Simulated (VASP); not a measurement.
# MoS2 in VASP: single point with PBEsol+D3(BJ)

Aim: the single point of MoS2 with PBEsol+D3(BJ).

Everything below comes from runs of VASP 6.6.1. Logs are shortened: lines on timing, memory, paths and dates and some standing lists are left out, and cuts for length are marked.

### 1 The cell of the first run

The cell holds a sheet with vacuum, 3 atoms: a = 3.117 Å, b = 3.117 Å, c = 30.040 Å, α = 90.00°, β = 90.00°, γ = 120.00°.

### 2 Single point, PBEsol+D3(BJ)

File INCAR:

```
SYSTEM = MoS2
ALGO = Normal
DIPOL = 0.5 0.5 0.285
EDIFF = 1E-6
ENCUT = 400
GGA = PS
GGA_COMPAT = .FALSE.
IDIPOL = 3
ISIF = 2
ISMEAR = 0
IVDW = 12
LASPH = .TRUE.
LCHARG = .FALSE.
LDIPOL = .TRUE.
LREAL = .FALSE.
LWAVE = .FALSE.
NBANDS = 20
NELM = 120
NELMDL = -8
PREC = Accurate
SIGMA = 0.03
```

File KPOINTS:

```
k-points
0
G
  12 12 1
  0 0 0
```

File POSCAR:

```
MoS2
1.0
    3.1168845781      0.0000000000      0.0000000000
   -1.5584422891      2.6993012253      0.0000000000
    0.0000000000      0.0000000000     30.0399999981
S Mo
2 1
Direct
    0.6666666667      0.3333333333      0.2328845240
    0.6666666667      0.3333333333      0.3370222670
    0.3333333333      0.6666666667      0.2849533955
```

Potentials or basis: VASP PAW PBE potentials, release 64 (S, Mo_sv).

Command:

```console
$ cat potpaw_PBE.64/S/POTCAR potpaw_PBE.64/Mo_sv/POTCAR > POTCAR
$ mpirun -np 1 vasp_std > vasp.out
```

OUTCAR:

```text
SYSTEM = MoS2
   EDIFF = 1E-6
   ENCUT = 400
   GGA = PS
   ISIF = 2
   ISMEAR = 0
   IVDW = 12
   LASPH = .TRUE.
   LREAL = .FALSE.
   NELM = 120
   NELMDL = -8
   PREC = Accurate
 IVDW          = 12

 ion  position               nearest neighbor table
   1  0.667  0.333  0.233-   3 2.38   3 2.38   3 2.38
   2  0.667  0.333  0.337-   3 2.38   3 2.38   3 2.38
   3  0.333  0.667  0.285-   1 2.38   2 2.38   1 2.38   2 2.38   1 2.38   2 2.38

  LATTYP: Found a hexagonal cell.
 ALAT       =     3.1168845781
 C/A-ratio  =     9.6378288144

  Lattice vectors:

 A1 = (   3.1168845781,   0.0000000000,   0.0000000000)
 A2 = (  -1.5584422891,   2.6993012253,   0.0000000000)
 A3 = (   0.0000000000,   0.0000000000,  30.0399999981)

Analysis of symmetry for initial positions (statically):
=====================================================================
 Subroutine PRICEL returns:
 Original cell was already a primitive cell.

 Routine SETGRP: Setting up the symmetry group for a
 hexagonal supercell.

 Subroutine GETGRP returns: Found 12 space group operations
 (whereof  6 operations were pure point group operations)
 out of a pool of 24 trial point group operations.

The static configuration has the point symmetry C_3v.
 The point group associated with its full space group is D_3h.

Analysis of symmetry for dynamics (positions and initial velocities):
=====================================================================
 Subroutine PRICEL returns:
 Original cell was already a primitive cell.

 Routine SETGRP: Setting up the symmetry group for a
 hexagonal supercell.

 Subroutine GETGRP returns: Found 12 space group operations
 (whereof  6 operations were pure point group operations)
 out of a pool of 24 trial point group operations.

The dynamic configuration has the point symmetry C_3v.
 The point group associated with its full space group is D_3h.

 Subroutine INISYM returns: Found 12 space group operations
 (whereof  6 operations are pure point group operations),
 and found     1 'primitive' translations

----------------------------------------------------------------------------------------

                                     Primitive cell

  volume of cell :     252.7388

  direct lattice vectors                    reciprocal lattice vectors
     3.116884578  0.000000000  0.000000000     0.320833183  0.185233125  0.000000000
    -1.558442289  2.699301225  0.000000000     0.000000000  0.370466249  0.000000000
     0.000000000  0.000000000 30.039999998     0.000000000  0.000000000  0.033288948

  length of vectors
     3.116884578  3.116884578 30.039999998     0.370466249  0.370466249  0.033288948

  position of ions in fractional coordinates (direct lattice)
     0.666666667  0.333333333  0.232884524
     0.666666667  0.333333333  0.337022267
     0.333333333  0.666666667  0.284953395

  ion indices of the primitive-cell ions
   primitive index   ion index
                 1           1
                 2           2
                 3           3

----------------------------------------------------------------------------------------

 KPOINTS: k-points

Automatic generation of k-mesh.
 Grid dimensions read from file:
 generate k-points for:   12   12    1

 Generating k-lattice:

  Cartesian coordinates                     Fractional coordinates (reciprocal lattice)
     0.026736099  0.015436094  0.000000000     0.083333333  0.000000000  0.000000000
     0.000000000  0.030872187  0.000000000     0.000000000  0.083333333  0.000000000
     0.000000000  0.000000000  0.033288948     0.000000000  0.000000000  1.000000000

  Length of vectors
     0.030872187  0.030872187  0.033288948

  Shift w.r.t. Gamma in fractional coordinates (k-lattice)
     0.000000000  0.000000000  0.000000000

 Subroutine IBZKPT returns following result:
 ===========================================

 Found     19 irreducible k-points:

 Following reciprocal coordinates:
            Coordinates               Weight
  0.000000  0.000000  0.000000      1.000000
  0.083333  0.000000  0.000000      6.000000
  0.166667  0.000000  0.000000      6.000000
  0.250000  0.000000  0.000000      6.000000
  0.333333  0.000000  0.000000      6.000000
  0.416667  0.000000  0.000000      6.000000
[... 11 lines left out ...]
  0.333333  0.250000  0.000000     12.000000
  0.333333  0.333333  0.000000      2.000000
   k-points           NKPTS =     19   k-points in BZ     NKDIM =     19   number of bands    NBANDS=     20
   number of dos      NEDOS =    301   number of ions     NIONS =      3
   total plane-waves  NPLWV =  78400
   dimension x,y,z NGX =    20 NGY =   20 NGZ =  196
   dimension x,y,z NGXF=    40 NGYF=   40 NGZF=  392
   ions per type =               2   1
   NGX,Y,Z   is equivalent  to a cutoff of  10.67, 10.67, 10.85 a.u.
   NGXF,Y,Z  is equivalent  to a cutoff of  21.33, 21.33, 21.69 a.u.
 SYSTEM =  MoS2
   PREC   = accura    normal or accurate (medium, high low for compatibility)
   ISTART =      0    job   : 0-new  1-cont  2-samecut
   ICHARG =      2    charge: 1-file 2-atom 10-const
   ISPIN  =      1    spin polarized calculation?
   LNONCOLLINEAR =      F non collinear calculations
   LSORBIT =      F    spin-orbit coupling
   LASPH  =      T    aspherical Exc in radial PAW
   ENCUT  =  400.0 eV  29.40 Ry    5.42 a.u.   5.08  5.08 48.99*2*pi/ulx,y,z
   NELM   =    120;   NELMIN=  2; NELMDL= -8     # of ELM steps
   EDIFF  = 0.1E-05   stopping-criterion for ELM
   LREAL  =      F    real-space projection
   EDIFFG = 0.1E-04   stopping-criterion for IOM
   NSW    =      0    number of steps for IOM
   IBRION =     -1    ionic relax: 0-MD 1-quasi-New 2-CG
   NFREE  =      0    steps in history (QN), initial steepest desc. (CG)
   ISIF   =      2    stress and relaxation
   ISYM   =      2    0-nonsym 1-usesym 2-fastsym
   POTIM  = 0.5000    time-step for ionic-motion
   TEBEG  =    0.0;   TEEND  =   0.0 temperature during run
   PSTRESS=    0.0 pullay stress
   NELECT =      26.0000    total number of electrons
   NUPDOWN=      -1.0000    fix difference up-down
   EMIN   =  10.00;   EMAX   =-10.00  energy-range for DOS
   EFERMI =   0.00;   METHOD = LEGACY
   ISMEAR =     0;   SIGMA  =   0.03  broadening in eV -4-tet -1-fermi 0-gaus
   EFERMI_NEDOS =   21; number of points for ismear=-14 and -15
   IALGO  =     38    algorithm
   IMIX   =      4    mixing-type and parameters
     AMIX     =   0.40;   BMIX     =  1.00
     AMIX_MAG =   1.60;   BMIX_MAG =  1.00
  volume/ion in A,a.u.               =      84.25       568.52
  Fermi-wavevector in a.u.,A,eV,Ry     =   0.767082  1.449575  8.005875  0.588415
  Thomas-Fermi vector in A             =   1.867561
   LORBIT       =      0    0 simple, 1 ext, 2 COOP (PROOUT), +10 PAW based schemes
   GGA     = PS    functional components
   LHFCALC =     F    Hartree Fock is set to
   AEXX    =    0.0000 exact exchange contribution
   IVDW    =    12    specifies the selected vdW correction
   LEPSILON=     F    determine dielectric tensor
   LRPA    =     F    only Hartree local field effects (RPA)
 non-spin polarized calculation
 Gauss-broadening in eV      SIGMA  =   0.03
  energy-cutoff  :      400.00
  volume of cell :      252.74
 maximum number of plane-waves:      4627
   NGX = 11   NGY = 11   NGZ = 97

 dipolmoment           0.000000      0.000000     -0.000006 electrons x Angstroem

 number of electron      26.0000002 magnetization

 dipolmoment           0.000000      0.000000      0.000003 electrons x Angstroem

 Free energy of the ion-electron system (eV)
  ---------------------------------------------------
  ext. energy  EPLUGINS =         0.00000000
  ---------------------------------------------------
  free energy    TOTEN  =       -23.41710916 eV

  energy without entropy =      -23.41710916  energy(sigma->0) =      -23.41710916

 E-fermi :  -2.8935     XC(G=0):  -2.6211

 val. band max:       -3.2269140398   @ k =   0.3333   0.3333   0.0000
 cond. band min:      -1.3260891888   @ k =   0.3333   0.3333   0.0000
 fundamental gap:      1.9008248510
 Fermi energy:        -2.8935097056

 k-point     1 :       0.0000    0.0000    0.0000
  band No.  band energies     occupation
      1     -63.9056      2.00000
      2     -38.1392      2.00000
      3     -37.8426      2.00000
      4     -37.8426      2.00000
      5     -17.5325      2.00000
      6     -16.1748      2.00000
[... 12 lines left out ...]
     19       2.3772      0.00000
     20       2.7444      0.00000

 k-point     2 :       0.0833    0.0000    0.0000
  band No.  band energies     occupation
      1     -63.9022      2.00000
      2     -38.1328      2.00000
      3     -37.8748      2.00000
      4     -37.8499      2.00000
      5     -17.4192      2.00000
      6     -16.1277      2.00000
[... 12 lines left out ...]
     19       2.5194      0.00000
     20       2.8948      0.00000

 k-point     3 :       0.1667    0.0000    0.0000
  band No.  band energies     occupation
      1     -63.8931      2.00000
      2     -38.1153      2.00000
      3     -37.9623      2.00000
      4     -37.8697      2.00000
      5     -17.0963      2.00000
      6     -15.9937      2.00000
[... 12 lines left out ...]
     19       2.9359      0.00000
     20       3.3246      0.00000

 k-point     4 :       0.2500    0.0000    0.0000
  band No.  band energies     occupation
      1     -63.8805      2.00000
      2     -38.0912      2.00000
      3     -38.0800      2.00000
      4     -37.8966      2.00000
      5     -16.6156      2.00000
      6     -15.7958      2.00000
[... 12 lines left out ...]
     19       3.5866      0.00000
     20       4.0256      0.00000

 k-point     5 :       0.3333    0.0000    0.0000
  band No.  band energies     occupation
      1     -63.8679      2.00000
      2     -38.1956      2.00000
      3     -38.0671      2.00000
      4     -37.9233      2.00000
      5     -16.0700      2.00000
      6     -15.5767      2.00000
[... 12 lines left out ...]
     19       4.2768      0.00000
     20       4.7837      0.00000

 k-point     6 :       0.4167    0.0000    0.0000
  band No.  band energies     occupation
      1     -63.8587      2.00000
      2     -38.2789      2.00000
      3     -38.0495      2.00000
      4     -37.9429      2.00000
      5     -15.6081      2.00000
      6     -15.3991      2.00000
[... 12 lines left out ...]
     19       4.5312      0.00000
     20       4.8291      0.00000

 k-point     7 :       0.5000    0.0000    0.0000
  band No.  band energies     occupation
      1     -63.8553      2.00000
      2     -38.3092      2.00000
      3     -38.0429      2.00000
      4     -37.9500      2.00000
      5     -15.4200      2.00000
      6     -15.3296      2.00000
[... 12 lines left out ...]
     19       4.6534      0.00000
     20       5.1440      0.00000
[... 162 lines left out ...]
 k-point    15 :       0.3333    0.1667    0.0000
  band No.  band energies     occupation
      1     -63.8553      2.00000
      2     -38.2511      2.00000
      3     -38.0430      2.00000
      4     -38.0112      2.00000
      5     -15.4458      2.00000
      6     -15.3085      2.00000
[... 12 lines left out ...]
     19       5.5004      0.00000
     20       5.5298      0.00000

 k-point    16 :       0.4167    0.1667    0.0000
  band No.  band energies     occupation
      1     -63.8524      2.00000
      2     -38.2712      2.00000
      3     -38.0375      2.00000
      4     -38.0238      2.00000
      5     -15.2807      2.00000
      6     -15.2413      2.00000
[... 12 lines left out ...]
     19       6.0448      0.00000
     20       6.0544      0.00000

 k-point    17 :       0.2500    0.2500    0.0000
  band No.  band energies     occupation
      1     -63.8553      2.00000
      2     -38.2235      2.00000
      3     -38.0431      2.00000
      4     -38.0398      2.00000
      5     -15.4542      2.00000
      6     -15.3014      2.00000
[... 12 lines left out ...]
     19       5.2651      0.00000
     20       5.5413      0.00000

 k-point    18 :       0.3333    0.2500    0.0000
  band No.  band energies     occupation
      1     -63.8507      2.00000
      2     -38.2292      2.00000
      3     -38.0864      2.00000
      4     -38.0342      2.00000
      5     -15.2003      2.00000
      6     -15.1869      2.00000
[... 12 lines left out ...]
     19       5.0964      0.00000
     20       6.1651      0.00000

 k-point    19 :       0.3333    0.3333    0.0000
  band No.  band energies     occupation
      1     -63.8490      2.00000
      2     -38.1938      2.00000
      3     -38.1414      2.00000
      4     -38.0310      2.00000
      5     -15.1382      2.00000
      6     -15.1086      2.00000
[... 12 lines left out ...]
     19       4.3902      0.00000
     20       6.4558      0.00000

------------------------ aborting loop because EDIFF is reached ----------------------------------------

 vacuum level on the upper side and lower side of the slab       (xc-potential included)        -0.007        -0.008

 Edisp (eV)   -0.74966

 E8    (eV) :    -0.4917

  FORCE on cell =-STRESS in cart. coord.  units (eV):
  Direction    XX          YY          ZZ          XY          YZ          ZX
  --------------------------------------------------------------------------------------
  -------------------------------------------------------------------------------------
  Total      -0.09253    -0.09253    -0.11329     0.00000    -0.00000    -0.00000
  in kB      -0.58656    -0.58656    -0.71818     0.00000    -0.00000    -0.00000
  external pressure =       -0.63 kB  Pullay stress =        0.00 kB

 VOLUME and BASIS-vectors are now :
 -----------------------------------------------------------------------------
  energy-cutoff  :      400.00
  volume of cell :      252.74
      direct lattice vectors                 reciprocal lattice vectors
     3.116884578  0.000000000  0.000000000     0.320833183  0.185233125  0.000000000
    -1.558442289  2.699301225  0.000000000     0.000000000  0.370466249  0.000000000
     0.000000000  0.000000000 30.039999998     0.000000000  0.000000000  0.033288948

 POSITION                                       TOTAL-FORCE (eV/Angst)
 -----------------------------------------------------------------------------------
      1.55844      0.89977      6.99585         0.000000     -0.000000     -0.000678
      1.55844      0.89977     10.12415         0.000000     -0.000000      0.000678
     -0.00000      1.79953      8.56000        -0.000000      0.000000      0.000000
 -----------------------------------------------------------------------------------
    total drift:                                0.000001     -0.000001      0.000044

  FREE ENERGIE OF THE ION-ELECTRON SYSTEM (eV)
  ---------------------------------------------------
  free  energy   TOTEN  =       -24.1667658858 eV

  energy  without entropy=      -24.1667658858  energy(sigma->0) =      -24.16676589

 vacuum level on the upper side and lower side of the slab         2.673         2.673
```

Wall time 78 s (1 thread of Intel Xeon 8481C, shared host); peak memory 0.3 GiB.

Results:

```
Free energy                : -24.1668 eV
Band gap on the k mesh     : 1.90 eV
Dispersion energy per atom : -0.250 eV
```

Levels at points of the mesh, in eV from the valence-band top:
```csv
k point,band 11,band 12,band 13,band 14,band 15,band 16
"(0.00, 0.00, 0.00)",-1.42,-1.42,-0.17,2.95,2.95,3.21
"(0.50, 0.00, 0.00)",-2.01,-0.83,-0.68,2.50,2.98,3.98
```

Caveat: the PAW data sets were made with another functional, which shifts forces and pressure a little.
